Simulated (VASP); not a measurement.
# TiSi (P1) in VASP: notebook, part 3 of 3

VASP 6.6.1. Earlier steps stand in the parts before.

## (4) Single point, LDA

File INCAR:

```
PREC = Accurate ; ENCUT = 500
EDIFF = 1E-6 ; ISMEAR = -1
SIGMA = 0.1 ; LREAL = F
LASPH = T ; NELM = 120
ALGO = Normal ; ISIF = 2
LWAVE = F ; LCHARG = F
NBANDS = 15 ; GGA_COMPAT = F
```

File KPOINTS:

```
regular mesh
0
Gamma
  4 5 5
```

File POSCAR:

```
TiSi
1.0
    3.7989490000      0.0000000000      0.0000000000
    0.0000000000      1.8066970000      2.1394810000
    0.0000000000     -1.8066970000      2.1394810000
Ti Si
1 1
Direct
    0.0037684743      0.0175932174      0.0298552142
    0.5059360783      0.5426307140      0.5552502101
```

Potentials or basis: VASP PAW LDA potentials, release 64 (Ti_sv, Si).

Launch:

```console
> cat potpaw_LDA.64/Ti_sv/POTCAR potpaw_LDA.64/Si/POTCAR > POTCAR
> mpirun -np 1 vasp_std > vasp.out
```

OUTCAR:

```text
PREC = Accurate
   ENCUT = 500
   EDIFF = 1E-6
   ISMEAR = -1
   LREAL = F
   LASPH = T
   NELM = 120
   ISIF = 2

 ion  position               nearest neighbor table
   1  0.004  0.018  0.030-   2 2.62   2 2.62   2 2.63   2 2.63   2 2.78   2 2.79   2 2.94   2 2.95

   2  0.506  0.543  0.555-   1 2.62   1 2.62   1 2.63   1 2.63   1 2.78   1 2.79   1 2.94   1 2.95

  LATTYP: Found a base centered orthorhombic cell.
 ALAT       =     3.6133940000
 B/A-ratio  =     1.1841946934
 C/A-ratio  =     1.0513519976

  Lattice vectors:

 A1 = (   0.0000000000,   1.8066970000,  -2.1394810000)
 A2 = (   0.0000000000,   1.8066970000,   2.1394810000)
 A3 = (   3.7989490000,   0.0000000000,   0.0000000000)

Analysis of symmetry for initial positions (statically):
=====================================================================
 Subroutine PRICEL returns:
 Original cell was already a primitive cell.

 Routine SETGRP: Setting up the symmetry group for a
 base centered orthorhombic supercell.

 Subroutine GETGRP returns: Found  1 space group operations
 (whereof  1 operations were pure point group operations)
 out of a pool of  8 trial point group operations.

The static configuration has the point symmetry C_1 .

Analysis of symmetry for dynamics (positions and initial velocities):
=====================================================================
 Subroutine PRICEL returns:
 Original cell was already a primitive cell.

 Routine SETGRP: Setting up the symmetry group for a
 base centered orthorhombic supercell.

 Subroutine GETGRP returns: Found  1 space group operations
 (whereof  1 operations were pure point group operations)
 out of a pool of  8 trial point group operations.

The dynamic configuration has the point symmetry C_1 .

 Subroutine INISYM returns: Found  1 space group operations
 (whereof  1 operations are pure point group operations),
 and found     1 'primitive' translations

----------------------------------------------------------------------------------------

                                     Primitive cell

  volume of cell :      29.3689

  direct lattice vectors                    reciprocal lattice vectors
     3.798949000  0.000000000  0.000000000     0.263230699  0.000000000  0.000000000
     0.000000000  1.806697000  2.139481000     0.000000000  0.276748121  0.233701538
     0.000000000 -1.806697000  2.139481000     0.000000000 -0.276748121  0.233701538

  length of vectors
     3.798949000  2.800273736  2.800273736     0.263230699  0.362223593  0.362223593

  position of ions in fractional coordinates (direct lattice)
     0.003768474  0.017593217  0.029855214
     0.505936078  0.542630714  0.555250210

  ion indices of the primitive-cell ions
   primitive index   ion index
                 1           1
                 2           2

----------------------------------------------------------------------------------------

 KPOINTS: regular mesh

Automatic generation of k-mesh.
 Grid dimensions read from file:
 generate k-points for:    4    5    5

 Generating k-lattice:

  Cartesian coordinates                     Fractional coordinates (reciprocal lattice)
     0.065807675  0.000000000  0.000000000     0.250000000  0.000000000  0.000000000
[... 40 lines left out ...]
 [... further k-points ...]
   k-points           NKPTS =     51   k-points in BZ     NKDIM =     51   number of bands    NBANDS=     15
   number of dos      NEDOS =    301   number of ions     NIONS =      2
   total plane-waves  NPLWV =  11200
   dimension x,y,z NGX =    28 NGY =   20 NGZ =   20
   dimension x,y,z NGXF=    56 NGYF=   40 NGZF=   40
   ions per type =               1   1
   NGX,Y,Z   is equivalent  to a cutoff of  12.25, 11.87, 11.87 a.u.
   NGXF,Y,Z  is equivalent  to a cutoff of  24.51, 23.75, 23.75 a.u.
 SYSTEM =  unknown system
   PREC   = accura    normal or accurate (medium, high low for compatibility)
   ISTART =      0    job   : 0-new  1-cont  2-samecut
   ICHARG =      2    charge: 1-file 2-atom 10-const
   ISPIN  =      1    spin polarized calculation?
   LNONCOLLINEAR =      F non collinear calculations
   LSORBIT =      F    spin-orbit coupling
   LASPH  =      T    aspherical Exc in radial PAW
   ENCUT  =  500.0 eV  36.75 Ry    6.06 a.u.   6.93  5.11  5.11*2*pi/ulx,y,z
   NELM   =    120;   NELMIN=  2; NELMDL= -5     # of ELM steps
   EDIFF  = 0.1E-05   stopping-criterion for ELM
   LREAL  =      F    real-space projection
   EDIFFG = 0.1E-04   stopping-criterion for IOM
   NSW    =      0    number of steps for IOM
   IBRION =     -1    ionic relax: 0-MD 1-quasi-New 2-CG
   NFREE  =      0    steps in history (QN), initial steepest desc. (CG)
   ISIF   =      2    stress and relaxation
   ISYM   =      2    0-nonsym 1-usesym 2-fastsym
   POTIM  = 0.5000    time-step for ionic-motion
   TEBEG  =    0.0;   TEEND  =   0.0 temperature during run
   PSTRESS=    0.0 pullay stress
   NELECT =      16.0000    total number of electrons
   NUPDOWN=      -1.0000    fix difference up-down
   EMIN   =  10.00;   EMAX   =-10.00  energy-range for DOS
   EFERMI =   0.00;   METHOD = LEGACY
   ISMEAR =    -1;   SIGMA  =   0.10  broadening in eV -4-tet -1-fermi 0-gaus
   EFERMI_NEDOS =   21; number of points for ismear=-14 and -15
   IALGO  =     38    algorithm
   IMIX   =      4    mixing-type and parameters
     AMIX     =   0.40;   BMIX     =  1.00
     AMIX_MAG =   1.60;   BMIX_MAG =  1.00
  volume/ion in A,a.u.               =      14.68        99.10
  Fermi-wavevector in a.u.,A,eV,Ry     =   1.337065  2.526686 24.323706  1.787742
  Thomas-Fermi vector in A             =   2.465642
   LORBIT       =      0    0 simple, 1 ext, 2 COOP (PROOUT), +10 PAW based schemes
   GGA     = CA    functional components
   LHFCALC =     F    Hartree Fock is set to
   AEXX    =    0.0000 exact exchange contribution
   IVDW    =     0    specifies the selected vdW correction
   LEPSILON=     F    determine dielectric tensor
   LRPA    =     F    only Hartree local field effects (RPA)
 non-spin polarized calculation
  energy-cutoff  :      500.00
  volume of cell :       29.37
 maximum number of plane-waves:       760
   NGX = 13   NGY = 11   NGZ = 11

 number of electron      16.0000001 magnetization

 Free energy of the ion-electron system (eV)
  ---------------------------------------------------
  ext. energy  EPLUGINS =         0.00000000
  ---------------------------------------------------
  free energy    TOTEN  =       -15.68370389 eV

  energy without entropy =      -15.62632013  energy(sigma->0) =      -15.65501201

 E-fermi :   9.7784     XC(G=0): -11.9087

 val. band max:        9.7472495914   @ k =   0.2500  -0.4000  -0.2000
 cond. band min:       9.7840059649   @ k =   0.0000   0.4000   0.4000
 fundamental gap:      0.0367563735
 Fermi energy:         9.7783706227

 k-point     1 :       0.0000    0.0000    0.0000
  band No.  band energies     occupation
      1     -46.1349      2.00000
      2     -22.9126      2.00000
      3     -22.5175      2.00000
      4     -22.4205      2.00000
      5      -1.6753      2.00000
      6       7.5312      2.00000
      7       8.3702      2.00000
      8       8.7980      1.99989
      9      11.4993      0.00000
     10      12.1692      0.00000
     11      12.6184      0.00000
     12      15.0359      0.00000
     13      15.8429      0.00000
     14      16.3168      0.00000
[... 401 lines left out ...]
      2     -22.9349      2.00000
      3     -22.8283      2.00000
      4     -22.6083      2.00000
      5       1.5091      2.00000
      6       6.0853      2.00000
      7       7.8025      2.00000
      8       9.7128      1.31641
      9       9.8499      0.65705
     10      10.7711      0.00010
     11      13.2083      0.00000
     12      14.6747      0.00000
     13      15.4702      0.00000
     14      16.2618      0.00000
     15      18.6096      0.00000

 [... further k-points ...]

------------------------ aborting loop because EDIFF is reached ----------------------------------------

  FORCE on cell =-STRESS in cart. coord.  units (eV):
  Direction    XX          YY          ZZ          XY          YZ          ZX
  --------------------------------------------------------------------------------------
  -------------------------------------------------------------------------------------
  Total       -1.7811813     -1.0648742     -1.1883510     -0.0000635      0.0001489      0.0144439
  in kB      -97.1698396    -58.0927157    -64.8288187     -0.0034665      0.0081255      0.7879669
  external PRESSURE =     -73.3637913 kB  Pullay stress =       0.0000000 kB

 VOLUME and BASIS-vectors are now :
 -----------------------------------------------------------------------------
  energy-cutoff  :      500.00
  volume of cell :       29.37
      direct lattice vectors                 reciprocal lattice vectors
     3.798949000  0.000000000  0.000000000     0.263230699  0.000000000  0.000000000
     0.000000000  1.806697000  2.139481000     0.000000000  0.276748121  0.233701538
     0.000000000 -1.806697000  2.139481000     0.000000000 -0.276748121  0.233701538

 POSITION                                       TOTAL-FORCE (eV/Angst)
 -----------------------------------------------------------------------------------
      0.01432     -0.02215      0.10152         0.059028     -0.003762      0.062887
      1.92203     -0.02280      2.34890        -0.059028      0.003762     -0.062887
 -----------------------------------------------------------------------------------
    total drift:                               -0.000302      0.000043     -0.000201

  FREE ENERGIE OF THE ION-ELECTRON SYSTEM (eV)
  ---------------------------------------------------
  free  energy   TOTEN  =       -15.6837038863 eV

  energy  without entropy=      -15.6263201350  energy(sigma->0) =      -15.65501201
```

OSZICAR:

```text
N       E                     dE             d eps       ncg     rms          rms(c)
DAV:   1     0.103214612592E+03    0.10321E+03   -0.72323E+03  1537   0.116E+03
DAV:   2    -0.110012623372E+02   -0.11422E+03   -0.10866E+03  1635   0.307E+02
DAV:   3    -0.171769600802E+02   -0.61757E+01   -0.60559E+01  2365   0.648E+01
DAV:   4    -0.173281959602E+02   -0.15124E+00   -0.15089E+00  1735   0.935E+00
DAV:   5    -0.173338661034E+02   -0.56701E-02   -0.56696E-02  2270   0.168E+00    0.111E+01
DAV:   6    -0.159706331611E+02    0.13632E+01   -0.50700E+00  1874   0.308E+01    0.414E+00
DAV:   7    -0.157114542950E+02    0.25918E+00   -0.69184E-01  1705   0.113E+01    0.278E+00
DAV:   8    -0.156911331758E+02    0.20321E-01   -0.15425E-01  1915   0.419E+00    0.896E-01
DAV:   9    -0.156838979625E+02    0.72352E-02   -0.32969E-02  1691   0.262E+00    0.359E-01
DAV:  10    -0.156837430012E+02    0.15496E-03   -0.26467E-03  1894   0.603E-01    0.831E-02
DAV:  11    -0.156837075190E+02    0.35482E-04   -0.35997E-04  1894   0.170E-01    0.567E-02
DAV:  12    -0.156837050510E+02    0.24680E-05   -0.30040E-05  1875   0.551E-02    0.141E-02
DAV:  13    -0.156837039284E+02    0.11227E-05   -0.21627E-06  1653   0.171E-02    0.278E-03
DAV:  14    -0.156837038863E+02    0.42061E-07   -0.21167E-07   898   0.478E-03
   1 F= -.15683704E+02 E0= -.15655012E+02  d E =-.573838E-01
```

stdout:

```text
POSCAR found type information on POSCAR TiSi
 POSCAR found :  2 types and       2 ions
 scaLAPACK will be used
 LDA part: xc-table for (Slater(with rela. corr.)+CA(PZ))
 , standard interpolation
 POSCAR, INCAR and KPOINTS ok, starting setup
 FFT: planning ... GRIDC
 FFT: planning ... GRID_SOFT
 FFT: planning ... GRID
 WAVECAR not read
 entering main loop
```

Wall time 14 s (1 thread of Intel Xeon (Emerald Rapids), shared host); peak memory 0.13 GiB.

What came out:

| Property | Result |
| --- | --- |
| Free energy | -15.6837 eV |
| Pressure | -7.3 GPa |
| Largest force | 0.086 eV/Å |
| Band gap on the k mesh | zero (bands 8 and 9 overlap by 1.15 eV) |

Forces in eV/Å, atoms in the order of the input:
```
Ti   0.059 -0.004  0.063
Si  -0.059  0.004 -0.063
```

Levels at points of the mesh, in eV from the Fermi level:
```tsv
k point	band 4	band 5	band 6	band 7	band 8	band 9	band 10	band 11	band 12	band 13
(0.00, 0.00, 0.00)	-32.20	-11.45	-2.25	-1.41	-0.98	1.72	2.39	2.84	5.26	6.06
(0.50, 0.00, 0.00)	-32.20	-10.09	-6.25	-0.69	0.67	0.68	1.77	2.93	7.16	7.99
```

Caveat: the k points lie up to 0.46 Å⁻¹ apart, too coarse for converged energies and pressures of a metal.

## (5) Overview

| cell | gap on the mesh (eV) | pressure (GPa) | largest force (eV/Å) |
| --- | --- | --- | --- |
| as given, atomic positions A | none | -7.3 | 0.13 |
| as given, atomic positions B | none | -7.3 | 0.17 |
| as given, atomic positions C | none | -7.3 | 0.09 |

Alike in all rows: task single point; level LDA; potentials or basis VASP PAW LDA potentials, release 64 (Ti_sv, Si); no spin polarisation; k mesh 4 × 5 × 5; cutoff (eV) 500; smearing fermi-dirac 0.1 eV.

Caveats: all runs use coarse meshes.

Total energies depend on the potentials used, so only differences within one code and one set of settings carry meaning.

The gap in the log of VASP goes by the Fermi energy; the results here count the filled bands.